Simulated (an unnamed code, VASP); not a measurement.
One calculation of ZrInS3, two programs

```
CELL_PARAMETERS angstrom
4.88775 0.00000 0.00000
0.00000 4.88775 0.00000
0.00000 0.00000 4.88775
ATOMIC_POSITIONS crystal
Zr 0.50000 0.50000 0.50000
In 0.00000 0.00000 0.00000
S 0.50000 0.00000 0.00000
S 0.00000 0.50000 0.00000
S 0.00000 0.00000 0.50000
```

Alike in both runs: task single point; functional PBE; k mesh 4 × 4 × 4; occupations gaussian, width 0.1 eV; collinear spin.

```csv
,VASP,unnamed code
version,VASP 6.6.1,unnamed code
potentials or method,"VASP PAW PBE potentials, release 64 (Zr_sv, In_d, S)","scalar-relativistic, plane waves, PAW"
plane-wave cutoff (eV),520,420
valence electrons in the cell,43,43
```

```tsv
	VASP	unnamed code	unnamed code less VASP
gap on the k mesh at the Fermi level (eV)	none	none	-
pressure (GPa)	0.4	0.4	+0.05
net moment per atom (μB)	0.19	0.19	0.000
size of the moment on the site where the two differ most (μB)	0.88	1.01	+0.125
```

Site moments also hang on the region over which each program counts them. A gap of «none» marks a metal or a gap that the smearing closes.

Time and hardware:

|  | VASP | unnamed code |
| --- | --- | --- |
| wall time | not given | 3.4 s |
| run on | 1 core | 1 thread |
| processor | Intel Xeon 6975P-C (Granite Rapids) | AMD EPYC 9R45 (Zen 5) |
| launch command | `mpirun -np 1 vasp_std > vasp.out` | `dft run input.yaml --threads 1 --pin off --max-ram 2560MiB --backend cpu --events-out ev --progress --plain --runs-dir out` |

Each time is that of a single run on a host shared with other jobs, which can slow it. A run may also have computed things that aren't shown. The unnamed code was a development build. These times show the scale of the cost.
